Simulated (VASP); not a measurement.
# HC16 (a cell with a defect) in VASP: further runs, part 2 of 2

VASP 6.6.1.

### 3 Single point, PBE

INCAR

```
PREC = Accurate
ENCUT = 520
EDIFF = 1E-6
ISMEAR = 0
SIGMA = 0.05
LREAL = F
LASPH = T
NELM = 120
ALGO = Normal
ISIF = 2
LWAVE = F
LCHARG = T
GGA = PE
LELF = T
LVHAR = T
NBANDS = 46
NELECT = 64.0
GGA_COMPAT = F
```

KPOINTS

```
regular mesh
0
Gamma
  3 3 3
```

POSCAR

```
HC16
1.0
    0.0000000000      3.5700000000      3.5700000000
    3.5700000000      0.0000000000      3.5700000000
    3.5700000000      3.5700000000      0.0000000000
C H
16 1
Direct
   -0.0083640056     -0.0003634454      0.0095147059
    0.1159990196      0.1283365546      0.1310883754
   -0.0082913165      0.0004414566      0.5043840336
    0.1059054622      0.1252065826      0.6352175070
   -0.0083089636      0.5022016807      0.0102431373
    0.1159892157      0.6265135854      0.1355992997
   -0.0096990196      0.5032844538      0.5091264706
    0.1149330532      0.6278635854      0.6367109244
    0.4916061625      0.0004624650      0.0132165266
    0.6177330532      0.1266322129      0.1327016807
    0.4853358543     -0.0099327731      0.4986310924
    0.6281865546      0.1328859944      0.6472369748
    0.4898308123      0.5022229692      0.0147565826
    0.6185522409      0.6265553221      0.1363500000
    0.4930011204      0.5122389356      0.5106207283
    0.6177421569      0.6264931373      0.6414698880
    0.4023389356      0.2151263305      0.5736201681
```

Potentials or basis: VASP PAW PBE potentials, release 64 (C, H).

The run is started by

```
$ cat potpaw_PBE.64/C/POTCAR potpaw_PBE.64/H/POTCAR > POTCAR
$ mpirun -np 1 vasp_std > vasp.out
```

OUTCAR:

```text
PREC = Accurate
   ENCUT = 520
   EDIFF = 1E-6
   ISMEAR = 0
   LREAL = F
   LASPH = T
   NELM = 120
   ISIF = 2
   GGA = PE
   NELECT = 64.0

 ion  position               nearest neighbor table
   1  0.992  1.000  0.010-   6 1.54  10 1.54   4 1.54   2 1.54
   2  0.116  0.128  0.131-   3 1.54   5 1.54   1 1.54   9 1.55
   3  0.992  0.000  0.504-  12 1.51   4 1.52   8 1.54   2 1.54
   4  0.106  0.125  0.635-   3 1.52   1 1.54   7 1.56  11 1.57
   5  0.992  0.502  0.010-  14 1.54   8 1.54   2 1.54   6 1.54
   6  0.116  0.627  0.136-   1 1.54   7 1.54  13 1.54   5 1.54
   7  0.990  0.503  0.509-  16 1.54   6 1.54   8 1.55   4 1.56
   8  0.115  0.628  0.637-   3 1.54   5 1.54   7 1.55  15 1.56
   9  0.492  0.000  0.013-  12 1.51  10 1.53  14 1.54   2 1.55
  10  0.618  0.127  0.133-  11 1.51   9 1.53   1 1.54  13 1.55
  11  0.485  0.990  0.499-  17 1.19  16 1.51  10 1.51   4 1.57  12 1.79
  12  0.628  0.133  0.647-  17 1.19   3 1.51   9 1.51  15 1.57  11 1.79
  13  0.490  0.502  0.015-  16 1.54   6 1.54  14 1.54  10 1.55
  14  0.619  0.627  0.136-   5 1.54   9 1.54  15 1.54  13 1.54
  15  0.493  0.512  0.511-  16 1.53  14 1.54   8 1.56  12 1.57
  16  0.618  0.626  0.641-  11 1.51  15 1.53   7 1.54  13 1.54
  17  0.402  0.215  0.574-  11 1.19  12 1.19

  LATTYP: Found a face centered cubic cell.
 ALAT       =     7.1400000000

  Lattice vectors:

 A1 = (   0.0000000000,   3.5700000000,   3.5700000000)
 A2 = (   3.5700000000,   0.0000000000,   3.5700000000)
 A3 = (   3.5700000000,   3.5700000000,   0.0000000000)

Analysis of symmetry for initial positions (statically):
=====================================================================
 Subroutine PRICEL returns:
 Original cell was already a primitive cell.

 Routine SETGRP: Setting up the symmetry group for a
 face centered cubic supercell.

 Subroutine GETGRP returns: Found  1 space group operations
 (whereof  1 operations were pure point group operations)
 out of a pool of 48 trial point group operations.

The static configuration has the point symmetry C_1 .

Analysis of symmetry for dynamics (positions and initial velocities):
=====================================================================
 Subroutine PRICEL returns:
 Original cell was already a primitive cell.

 Routine SETGRP: Setting up the symmetry group for a
 face centered cubic supercell.

 Subroutine GETGRP returns: Found  1 space group operations
 (whereof  1 operations were pure point group operations)
 out of a pool of 48 trial point group operations.

The dynamic configuration has the point symmetry C_1 .

 Subroutine INISYM returns: Found  1 space group operations
 (whereof  1 operations are pure point group operations),
 and found     1 'primitive' translations

----------------------------------------------------------------------------------------

                                     Primitive cell

  volume of cell :      90.9986

  direct lattice vectors                    reciprocal lattice vectors
     0.000000000  3.570000000  3.570000000    -0.140056022  0.140056022  0.140056022
     3.570000000  0.000000000  3.570000000     0.140056022 -0.140056022  0.140056022
     3.570000000  3.570000000  0.000000000     0.140056022  0.140056022 -0.140056022

  length of vectors
[... 81 lines left out ...]
 -0.333333  0.333333 -0.333333      2.000000
  0.333333 -0.333333 -0.333333      2.000000
   k-points           NKPTS =     14   k-points in BZ     NKDIM =     14   number of bands    NBANDS=     46
   number of dos      NEDOS =    301   number of ions     NIONS =     17
   total plane-waves  NPLWV =  64000
   dimension x,y,z NGX =    40 NGY =   40 NGZ =   40
   dimension x,y,z NGXF=    80 NGYF=   80 NGZF=   80
   ions per type =              16   1
   NGX,Y,Z   is equivalent  to a cutoff of  13.17, 13.17, 13.17 a.u.
   NGXF,Y,Z  is equivalent  to a cutoff of  26.34, 26.34, 26.34 a.u.
 SYSTEM =  unknown system
   PREC   = accura    normal or accurate (medium, high low for compatibility)
   ISTART =      0    job   : 0-new  1-cont  2-samecut
   ICHARG =      2    charge: 1-file 2-atom 10-const
   ISPIN  =      1    spin polarized calculation?
   LNONCOLLINEAR =      F non collinear calculations
   LSORBIT =      F    spin-orbit coupling
   LASPH  =      T    aspherical Exc in radial PAW
   ENCUT  =  520.0 eV  38.22 Ry    6.18 a.u.   9.39  9.39  9.39*2*pi/ulx,y,z
   NELM   =    120;   NELMIN=  2; NELMDL= -5     # of ELM steps
   EDIFF  = 0.1E-05   stopping-criterion for ELM
   LREAL  =      F    real-space projection
   EDIFFG = 0.1E-04   stopping-criterion for IOM
   NSW    =      0    number of steps for IOM
   IBRION =     -1    ionic relax: 0-MD 1-quasi-New 2-CG
   NFREE  =      0    steps in history (QN), initial steepest desc. (CG)
   ISIF   =      2    stress and relaxation
   ISYM   =      2    0-nonsym 1-usesym 2-fastsym
   POTIM  = 0.5000    time-step for ionic-motion
   TEBEG  =    0.0;   TEEND  =   0.0 temperature during run
   PSTRESS=    0.0 pullay stress
   NELECT =      64.0000    total number of electrons
   NUPDOWN=      -1.0000    fix difference up-down
   EMIN   =  10.00;   EMAX   =-10.00  energy-range for DOS
   EFERMI =   0.00;   METHOD = LEGACY
   ISMEAR =     0;   SIGMA  =   0.05  broadening in eV -4-tet -1-fermi 0-gaus
   EFERMI_NEDOS =   21; number of points for ismear=-14 and -15
   IALGO  =     38    algorithm
   IMIX   =      4    mixing-type and parameters
     AMIX     =   0.40;   BMIX     =  1.00
     AMIX_MAG =   1.60;   BMIX_MAG =  1.00
  volume/ion in A,a.u.               =       5.35        36.12
  Fermi-wavevector in a.u.,A,eV,Ry     =   1.455872  2.751200 28.838420  2.119564
  Thomas-Fermi vector in A             =   2.572856
   LORBIT       =      0    0 simple, 1 ext, 2 COOP (PROOUT), +10 PAW based schemes
   GGA     = PE    functional components
   LHFCALC =     F    Hartree Fock is set to
   AEXX    =    0.0000 exact exchange contribution
   IVDW    =     0    specifies the selected vdW correction
   LEPSILON=     F    determine dielectric tensor
   LRPA    =     F    only Hartree local field effects (RPA)
 non-spin polarized calculation
 Gauss-broadening in eV      SIGMA  =   0.05
  energy-cutoff  :      520.00
  volume of cell :       91.00
 maximum number of plane-waves:      2453
 NGX is ok and might be reduce to    40

 number of electron      64.0000000 magnetization

 Free energy of the ion-electron system (eV)
  ---------------------------------------------------
  ext. energy  EPLUGINS =         0.00000000
  ---------------------------------------------------
  free energy    TOTEN  =      -155.22197903 eV

  energy without entropy =     -155.22197903  energy(sigma->0) =     -155.22197903

 E-fermi :  10.1328     XC(G=0): -13.2425

 val. band max:        9.8935598499   @ k =   0.0000   0.0000   0.0000
 cond. band min:      12.5318462194   @ k =   0.0000   0.0000   0.0000
 fundamental gap:      2.6382863695
 Fermi energy:        10.1327563141

 k-point     1 :       0.0000    0.0000    0.0000
  band No.  band energies     occupation
      1     -11.9893      2.00000
      2      -6.9388      2.00000
      3      -6.0124      2.00000
      4      -5.9335      2.00000
      5      -5.8810      2.00000
      6      -4.7865      2.00000
[... 647 lines left out ...]
     43      19.2680      0.00000
     44      19.4884      0.00000
 [bands above 44 left out]

------------------------ aborting loop because EDIFF is reached ----------------------------------------

  FORCE on cell =-STRESS in cart. coord.  units (eV):
  Direction    XX          YY          ZZ          XY          YZ          ZX
  --------------------------------------------------------------------------------------
  -------------------------------------------------------------------------------------
  Total       -5.9353705     -5.9279720     -5.6570899      2.0114088      2.5175453      2.5099145
  in kB     -104.5018011   -104.3715385    -99.6022205     35.4141054     44.3254576     44.1911051
  external PRESSURE =    -102.8251867 kB  Pullay stress =       0.0000000 kB

 VOLUME and BASIS-vectors are now :
 -----------------------------------------------------------------------------
  energy-cutoff  :      520.00
  volume of cell :       91.00
      direct lattice vectors                 reciprocal lattice vectors
     0.000000000  3.570000000  3.570000000    -0.140056022  0.140056022  0.140056022
     3.570000000  0.000000000  3.570000000     0.140056022 -0.140056022  0.140056022
     3.570000000  3.570000000  0.000000000     0.140056022  0.140056022 -0.140056022

 POSITION                                       TOTAL-FORCE (eV/Angst)
 -----------------------------------------------------------------------------------
      3.60267      3.57411      7.10884         0.002578     -0.001392      0.000984
      0.92615      0.88210      0.87228        -0.002110      0.003220      0.005097
      1.80223      5.34105      3.54198         0.011546      0.019864      0.008587
      2.71471      2.64581      0.82507         0.005206     -0.018034      0.000911
      1.82943      3.57691      5.33320        -0.000251      0.003274      0.000919
      2.72074      0.89817      2.65073        -0.004194      0.000374     -0.003411
[... 9 lines left out ...]
      4.52663      4.49539      4.44192        -0.018014     -0.020171     -0.009263
      2.81583      3.48417      2.20435        -0.010671      0.009212      0.001733
 -----------------------------------------------------------------------------------
    total drift:                               -0.000040      0.000101      0.000153

  FREE ENERGIE OF THE ION-ELECTRON SYSTEM (eV)
  ---------------------------------------------------
  free  energy   TOTEN  =      -155.2219790301 eV

  energy  without entropy=     -155.2219790301  energy(sigma->0) =     -155.22197903
```

Run time: 74 s. Hardware: 1 thread of Intel Xeon 8481C, shared host; peak memory 0.25 GiB.

What came out:

- Free energy: -155.2220 eV
- Largest force: 0.029 eV/Å

Forces on the atoms (eV/Å):
```
C    0.003 -0.001  0.001
C   -0.002  0.003  0.005
C    0.012  0.020  0.009
C    0.005 -0.018  0.001
C    0.000  0.003  0.001
C   -0.004  0.000 -0.003
C    0.006  0.005 -0.002
C   -0.003 -0.006  0.002
C    0.012  0.001 -0.005
C    0.001 -0.014  0.004
C   -0.007  0.016 -0.007
C   -0.010 -0.005  0.004
C   -0.001  0.008 -0.002
C    0.000 -0.002  0.000
C    0.019  0.001  0.000
C   -0.018 -0.020 -0.009
H   -0.011  0.009  0.002
```

Caveat: the k points lie up to 0.51 Å⁻¹ apart; the cell carries a net charge on a neutralising background, which shifts energy and pressure; the cell is charged against a uniform background, so pressure and absolute levels hang on convention.

### 4 Single point, PBE

INCAR

```
SYSTEM = HC16
PREC = Accurate
ENCUT = 520
EDIFF = 1E-6
ISMEAR = 0
SIGMA = 0.05
LREAL = .False.
LASPH = .True.
NELM = 120
ALGO = Normal
ISIF = 2
LWAVE = .False.
LCHARG = .True.
GGA = PE
LELF = .True.
LVHAR = .True.
NELECT = 64.0
NBANDS = 46
GGA_COMPAT = .False.
```

KPOINTS

```
Automatic mesh
0
Gamma
  3 3 3
  0 0 0
```

POSCAR

```
HC16
1.0
    0.0000000000      3.5700000000      3.5700000000
    3.5700000000      0.0000000000      3.5700000000
    3.5700000000      3.5700000000      0.0000000000
C H
16 1
Direct
   -0.0137218487      0.0041680672      0.0040997199
    0.1086490196      0.1311509804      0.1283831933
   -0.0108390756      0.0055911765      0.4998351541
    0.1080366947      0.1332352941      0.6293106443
   -0.0090806723      0.5064456583     -0.0018943978
    0.1116568627      0.6311327731      0.1266019608
   -0.0134478992      0.5071030812      0.5006064426
    0.1122435574      0.6312738095      0.6236892157
    0.4762759104     -0.0062689076      0.0303022409
    0.6117214286      0.1291516807      0.1391522409
    0.4811298319      0.0058312325      0.5088231092
    0.6238988796      0.1399341737      0.5973464986
    0.4850747899      0.5086414566      0.0019210084
    0.6174504202      0.6304495798      0.1197358543
    0.4870148459      0.5164291317      0.4895983193
    0.6128500000      0.6329698880      0.6249169468
    0.5516736695      0.2240809524      0.8083865546
```

The run is started by

```
$ cat potpaw_PBE.64/C/POTCAR potpaw_PBE.64/H/POTCAR > POTCAR
$ mpirun -np 1 vasp_std > vasp.out
```

Wall time 83 s (1 thread of Intel Xeon 8481C, shared host); peak memory 0.25 GiB.

Results (log left out):

| Property | Result |
| --- | --- |
| Free energy | -155.2075 eV |
| Largest force | 0.769 eV/Å |

Forces on the atoms (eV/Å):
```
C    0.055 -0.054 -0.057
C   -0.165  0.067  0.139
C   -0.060  0.136  0.167
C    0.017  0.003 -0.040
C    0.036  0.027  0.002
C    0.019  0.039  0.048
C   -0.023 -0.009 -0.021
C    0.018 -0.013  0.002
C    0.306 -0.103  0.185
C   -0.014 -0.134  0.070
C   -0.072 -0.081  0.029
C   -0.581 -0.062 -0.500
C   -0.144  0.091 -0.147
C   -0.040 -0.036  0.100
C    0.193 -0.260  0.226
C    0.164  0.112  0.098
H    0.292  0.278 -0.301
```

Levels at points of the mesh, in eV from the Fermi level:
| k point | band 30 | band 31 | band 32 | band 33 | band 34 | band 35 |
| --- | --- | --- | --- | --- | --- | --- |
| (0.00, 0.00, 0.00) | -0.55 | -0.43 | -0.29 | 2.38 | 3.02 | 4.05 |

Caveat: the k points lie up to 0.51 Å⁻¹ apart; the cell carries a net charge on a neutralising background, which shifts energy and pressure; the cell is charged against a uniform background, so pressure and absolute levels hang on convention.
